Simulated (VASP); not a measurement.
Set up this calculation in VASP 6.6.1, as the native input.

- Task: single point
- Functional: PBE
- Potentials or basis: VASP PAW PBE potentials, release 64 (Sc_sv, Ga_d, N)
- Cutoff: 600 eV
- k mesh: 6 × 6 × 2
- Occupations: gaussian, width 0.1 eV
- Spin: no spin polarisation
- Dipole correction: no
- Further INCAR settings: ALGO = Normal; EDIFF = 1e-06; NBANDS = 39

The structure of ScGa3N2 lies in POSCAR:

```
ScGa3N2
1.0
    3.1846814304      0.0000000000      0.0000000000
   -1.5923407152      2.7580150217      0.0000000000
    0.0000000000      0.0000000000      9.0739145063
Sc Ga N
1 3 2
Direct
    0.0000000000      0.0000000000      0.0000000000
    0.0000000000      0.0000000000      0.5000000000
    0.6666666667      0.3333333333      0.2742992461
    0.3333333333      0.6666666667      0.7257007539
    0.3333333333      0.6666666667      0.1414894755
    0.6666666667      0.3333333333      0.8585105245
```

The cell was generated, and may not be a known phase.

These files were run (other wordings do the same):

INCAR

```
PREC = Accurate ; ENCUT = 600
EDIFF = 1E-6 ; ISMEAR = 0
SIGMA = 0.1 ; LREAL = F
LASPH = T ; NELM = 120
ALGO = Normal ; ISIF = 2
LWAVE = F ; LCHARG = F
GGA = PE ; NBANDS = 39
GGA_COMPAT = F
```

KPOINTS

```
regular mesh
0
Gamma
  6 6 2
```

Potentials or basis: VASP PAW PBE potentials, release 64 (Sc_sv, Ga_d, N).

Run with:

```bash
$ cat potpaw_PBE.64/Sc_sv/POTCAR potpaw_PBE.64/Ga_d/POTCAR potpaw_PBE.64/N/POTCAR > POTCAR
$ mpirun -np 1 vasp_std > vasp.out
```

It gave:

```yaml
Pressure: 0.4 GPa
Largest_force: 0.030 eV/Å
Band_gap_on_the_k_mesh: zero (bands 30 and 31 overlap by 2.47 eV)
```

Caveat: the k points lie up to 0.38 Å⁻¹ apart, too coarse for converged energies and pressures of a metal.

Run time: 80 s on 1 thread of Intel(R) Xeon(R) Processor (Emerald Rapids), with other jobs on the host, peak memory 0.25 GiB.
